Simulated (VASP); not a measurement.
# SiC (F-43m) in VASP: single point with PBE

Aim: the single point of SiC with PBE.

Program: VASP 6.6.1. These are calculated values, not measurements. Logs are shortened: lines on timing, memory, paths and dates and some standing lists are left out, and cuts for length are marked.

**1. The cell of the first run**

The structure is cubic, space group F-43m (No. 216). The conventional cell has a = 4.380 Å, b = 4.380 Å, c = 4.380 Å, α = 90.00°, β = 90.00°, γ = 90.00°. Si (site symmetry -43m) has 4 C at 1.90 Å within 2.5 Å. Within 2.5 Å of C (site symmetry -43m) lie 4 Si at 1.90 Å.

**2. Single point, PBE**

Contents of INCAR:

```
ALGO     = Normal         # electronic algorithm
EDIFF    = 1E-6           # SCF threshold, eV
ENCUT    = 600            # plane-wave cutoff, eV
GGA      = PE             # functional
GGA_COMPAT= F            
ISIF     = 2              # what is computed and relaxed
ISMEAR   = 0              # smearing method
LASPH    = T              # aspherical terms in the spheres
LCHARG   = F              # write CHGCAR
LREAL    = F              # projectors in reciprocal space
LWAVE    = F              # write WAVECAR
NBANDS   = 16             # bands
NELM     = 120            # most SCF steps
PREC     = Accurate       # precision mode
SIGMA    = 0.02           # smearing width, eV
```

Contents of KPOINTS:

```
k-points
0
Gamma
  10 6 10
```

Contents of POSCAR:

```
SiC
1.0
    3.0969278908      0.0000000000      0.0000000000
    0.0000000000      4.3797173765      0.0000000000
    0.0000000000      0.0000000000      3.0969278908
Si C
2 2
Direct
    0.0000000000      0.0000000000      0.0000000000
    0.5000000000      0.5000000000      0.5000023000
    0.5000000000      0.2500000000      0.0000000000
    1.0000000000      0.7500000000      0.5000023000
```

Potentials or basis: VASP PAW PBE potentials, release 64 (Si, C).

Run with:

```
$ cat potpaw_PBE.64/Si/POTCAR potpaw_PBE.64/C/POTCAR > POTCAR
$ mpirun -np 1 vasp_std > vasp.out
```

OUTCAR:

```text
EDIFF = 1E-6
   ENCUT = 600
   GGA = PE
   ISIF = 2
   ISMEAR = 0
   LASPH = T
   LREAL = F
   NELM = 120
   PREC = Accurate

 ion  position               nearest neighbor table
   1  0.000  0.000  0.000-   4 1.90   3 1.90   3 1.90   4 1.90   2 3.10   2 3.10   2 3.10   2 3.10
                             2 3.10   2 3.10   2 3.10   2 3.10
   2  0.500  0.500  0.500-   3 1.90   4 1.90   4 1.90   3 1.90   1 3.10   1 3.10   1 3.10   1 3.10
                             1 3.10   1 3.10   1 3.10   1 3.10
   3  0.500  0.250  0.000-   2 1.90   1 1.90   1 1.90   2 1.90
   4  0.000  0.750  0.500-   1 1.90   2 1.90   2 1.90   1 1.90

  LATTYP: Found a simple tetragonal cell.
 ALAT       =     3.0969278908
 C/A-ratio  =     1.4142135468

  Lattice vectors:

 A1 = (  -3.0969278908,   0.0000000000,   0.0000000000)
 A2 = (   0.0000000000,   0.0000000000,   3.0969278908)
 A3 = (   0.0000000000,   4.3797173765,   0.0000000000)

Analysis of symmetry for initial positions (statically):
=====================================================================
 Subroutine PRICEL returns following result:

  LATTYP: Found a face centered cubic cell.
 ALAT       =     4.3797123640

  Lattice vectors:

 A1 = (  -1.5484639454,   2.1898586883,   1.5484568225)
 A2 = (   0.0000000000,   0.0000000000,   3.0969278908)
 A3 = (   1.5484639454,   2.1898586883,   1.5484710683)

   2 primitive cells build up your supercell.

 Routine SETGRP: Setting up the symmetry group for a
 simple tetragonal supercell.

 Subroutine GETGRP returns: Found  8 space group operations
 (whereof  8 operations were pure point group operations)
 out of a pool of 16 trial point group operations.

The static configuration has the point symmetry D_2d.

Analysis of symmetry for dynamics (positions and initial velocities):
=====================================================================
 Subroutine PRICEL returns following result:

  LATTYP: Found a face centered cubic cell.
 ALAT       =     4.3797123640

  Lattice vectors:

 A1 = (  -1.5484639454,   2.1898586883,   1.5484568225)
 A2 = (   0.0000000000,   0.0000000000,   3.0969278908)
 A3 = (   1.5484639454,   2.1898586883,   1.5484710683)
[... 106 lines left out ...]
   LSORBIT =      F    spin-orbit coupling
   LASPH  =      T    aspherical Exc in radial PAW
   ENCUT  =  600.0 eV  44.10 Ry    6.64 a.u.   6.19  8.75  6.19*2*pi/ulx,y,z
   NELM   =    120;   NELMIN=  2; NELMDL= -5     # of ELM steps
   EDIFF  = 0.1E-05   stopping-criterion for ELM
   LREAL  =      F    real-space projection
   EDIFFG = 0.1E-04   stopping-criterion for IOM
   NSW    =      0    number of steps for IOM
   IBRION =     -1    ionic relax: 0-MD 1-quasi-New 2-CG
   NFREE  =      0    steps in history (QN), initial steepest desc. (CG)
   ISIF   =      2    stress and relaxation
   ISYM   =      2    0-nonsym 1-usesym 2-fastsym
   POTIM  = 0.5000    time-step for ionic-motion
   TEBEG  =    0.0;   TEEND  =   0.0 temperature during run
   PSTRESS=    0.0 pullay stress
   NELECT =      16.0000    total number of electrons
   NUPDOWN=      -1.0000    fix difference up-down
   EMIN   =  10.00;   EMAX   =-10.00  energy-range for DOS
   EFERMI =   0.00;   METHOD = LEGACY
   ISMEAR =     0;   SIGMA  =   0.02  broadening in eV -4-tet -1-fermi 0-gaus
   EFERMI_NEDOS =   21; number of points for ismear=-14 and -15
   IALGO  =     38    algorithm
   IMIX   =      4    mixing-type and parameters
     AMIX     =   0.40;   BMIX     =  1.00
     AMIX_MAG =   1.60;   BMIX_MAG =  1.00
  volume/ion in A,a.u.               =      10.50        70.87
  Fermi-wavevector in a.u.,A,eV,Ry     =   1.186712  2.242561 19.160892  1.408286
  Thomas-Fermi vector in A             =   2.322879
   LORBIT       =      0    0 simple, 1 ext, 2 COOP (PROOUT), +10 PAW based schemes
   GGA     = PE    functional components
   LHFCALC =     F    Hartree Fock is set to
   AEXX    =    0.0000 exact exchange contribution
   IVDW    =     0    specifies the selected vdW correction
   LEPSILON=     F    determine dielectric tensor
   LRPA    =     F    only Hartree local field effects (RPA)
 non-spin polarized calculation
 Gauss-broadening in eV      SIGMA  =   0.02
  energy-cutoff  :      600.00
  volume of cell :       42.01
 maximum number of plane-waves:      1432
 NGX is ok and might be reduce to    28

 number of electron      15.9999999 magnetization

 Free energy of the ion-electron system (eV)
  ---------------------------------------------------
  ext. energy  EPLUGINS =         0.00000000
  ---------------------------------------------------
  free energy    TOTEN  =       -30.12457413 eV

  energy without entropy =      -30.12457413  energy(sigma->0) =      -30.12457413

 E-fermi :   8.0208     XC(G=0): -11.2912

 val. band max:        7.9396338303   @ k =   0.0000   0.0000   0.0000
 cond. band min:       9.3108466292   @ k =   0.5000   0.0000   0.5000
 fundamental gap:      1.3712127989
 Fermi energy:         8.0207922951

 k-point     1 :       0.0000    0.0000    0.0000
  band No.  band energies     occupation
      1      -7.3468      2.00000
      2      -2.3998      2.00000
      3       0.1921      2.00000
      4       4.7839      2.00000
      5       4.7839      2.00000
      6       7.9396      2.00000
[... 433 lines left out ...]
      3      -0.5128      2.00000
      4      -0.5128      2.00000
      5       6.8914      2.00000
      6       6.8914      2.00000
[... 8 lines left out ...]
     15      17.9112      0.00000
     16      17.9112      0.00000

 [... further k-points ...]

------------------------ aborting loop because EDIFF is reached ----------------------------------------

  FORCE on cell =-STRESS in cart. coord.  units (eV):
  Direction    XX          YY          ZZ          XY          YZ          ZX
  --------------------------------------------------------------------------------------
  -------------------------------------------------------------------------------------
  Total       -0.0481133     -0.0491684     -0.0481133      0.0000000      0.0000000      0.0000000
  in kB       -1.8351344     -1.8753768     -1.8351344      0.0000000      0.0000000      0.0000000
  external PRESSURE =      -1.8485485 kB  Pullay stress =       0.0000000 kB

 VOLUME and BASIS-vectors are now :
 -----------------------------------------------------------------------------
  energy-cutoff  :      600.00
  volume of cell :       42.01
      direct lattice vectors                 reciprocal lattice vectors
     3.096927891  0.000000000  0.000000000     0.322900641  0.000000000  0.000000000
     0.000000000  4.379717377  0.000000000     0.000000000  0.228325235  0.000000000
     0.000000000  0.000000000  3.096927891     0.000000000  0.000000000  0.322900641

 POSITION                                       TOTAL-FORCE (eV/Angst)
 -----------------------------------------------------------------------------------
      0.00000      0.00000      0.00000         0.000000      0.000000      0.000000
      1.54846      2.18986      1.54847         0.000000      0.000000      0.000000
      1.54846      1.09493      0.00000        -0.000000     -0.000000     -0.000000
      0.00000      3.28479      1.54847        -0.000000     -0.000000      0.000000
 -----------------------------------------------------------------------------------
    total drift:                                0.000000     -0.000000     -0.002257

  FREE ENERGIE OF THE ION-ELECTRON SYSTEM (eV)
  ---------------------------------------------------
  free  energy   TOTEN  =       -30.1245741264 eV

  energy  without entropy=      -30.1245741264  energy(sigma->0) =      -30.12457413
```

OSZICAR:

```text
N       E                     dE             d eps       ncg     rms          rms(c)
DAV:   1     0.278698985224E+02    0.27870E+02   -0.77013E+03  2712   0.977E+02
DAV:   2    -0.309616765823E+02   -0.58832E+02   -0.53580E+02  3768   0.166E+02
DAV:   3    -0.337294499326E+02   -0.27678E+01   -0.27558E+01  3448   0.323E+01
DAV:   4    -0.337504067806E+02   -0.20957E-01   -0.20952E-01  3280   0.343E+00
DAV:   5    -0.337506126609E+02   -0.20588E-03   -0.20586E-03  3472   0.325E-01    0.122E+01
DAV:   6    -0.301925562575E+02    0.35581E+01   -0.63043E+00  3456   0.155E+01    0.550E+00
DAV:   7    -0.301428277004E+02    0.49729E-01   -0.11584E+00  3616   0.618E+00    0.245E+00
DAV:   8    -0.301264306926E+02    0.16397E-01   -0.54006E-02  3232   0.148E+00    0.594E-01
DAV:   9    -0.301242644546E+02    0.21662E-02   -0.87113E-03  3456   0.625E-01    0.129E-01
DAV:  10    -0.301245512693E+02   -0.28681E-03   -0.11922E-03  3520   0.201E-01    0.634E-02
DAV:  11    -0.301245720816E+02   -0.20812E-04   -0.10875E-04  3256   0.745E-02    0.163E-02
DAV:  12    -0.301245737056E+02   -0.16241E-05   -0.76638E-06  3080   0.176E-02    0.528E-03
DAV:  13    -0.301245741264E+02   -0.42080E-06   -0.24156E-07  2072   0.339E-03
   1 F= -.30124574E+02 E0= -.30124574E+02  d E =-.398900E-11
```

Run time: 54 s. Hardware: 1 thread of Intel Xeon (Emerald Rapids), shared host; peak memory 0.2 GiB.

Results:

- Free energy: -30.1246 eV
- Pressure: -0.2 GPa
- Band gap on the k mesh: 1.37 eV

A k mesh can miss the band edges.
